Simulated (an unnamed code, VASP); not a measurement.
# One calculation of MoSeO, two programs

```xyz
3
Lattice="2.9354 0.0000 0.0000 -1.4677 2.6481 0.0000 0.0000 0.0000 30.1550" Properties=species:S:1:pos:R:3 pbc="T T T"
Mo    0.0000    1.7727    9.2177
O     1.4677    0.8748   10.3403
Se    1.4677    0.8832    7.4420
```

Change from the starting cell: uniaxial_x strain -4.0%.

Alike in both runs: task single point; functional PBE; k mesh 12 × 12 × 1; occupations fermi-dirac, width 0.02 eV; no spin polarisation.

|  | VASP | unnamed code |
| --- | --- | --- |
| version | VASP 6.6.1 | unnamed code |
| potentials or method | VASP PAW PBE potentials, release 64 (Mo_sv, O, Se) | plane waves, PAW |
| plane-wave cutoff (eV) | 520 | 420 |
| valence electrons in the cell | 26 | 36 |

VASP gave:

| Item | Value |
| --- | --- |
| gap on the k mesh at the Fermi level (eV) | 1.11 |
| rms of the force components (eV/Å) | 0.176 |

Question: Estimate the unnamed code's values.

Answer: gap on the k mesh at the Fermi level (eV): 1.11; rms of the force components (eV/Å): 0.152.

Atom by atom the forces differ by 0.024 eV/Å (rms over components). VASP's potentials hold 26 valence electrons a cell and the unnamed code's 36, so a difference there can come from the potentials and not from the codes. The unnamed code's warnings: xc potential rough in thin density.

Run times:

- unnamed code: 3.9 s of wall time on 4 threads of an AMD EPYC 9R45 (Zen 5), started by `dft run input.yaml --threads 4 --pin off --max-ram 5529MiB --backend cpu --events-out ev --progress --plain --runs-dir out`.

Each time is that of a single run on a shared host, so it is rough. A run may also have computed things that aren't shown. The unnamed code was a development build. These times show the scale of the cost.
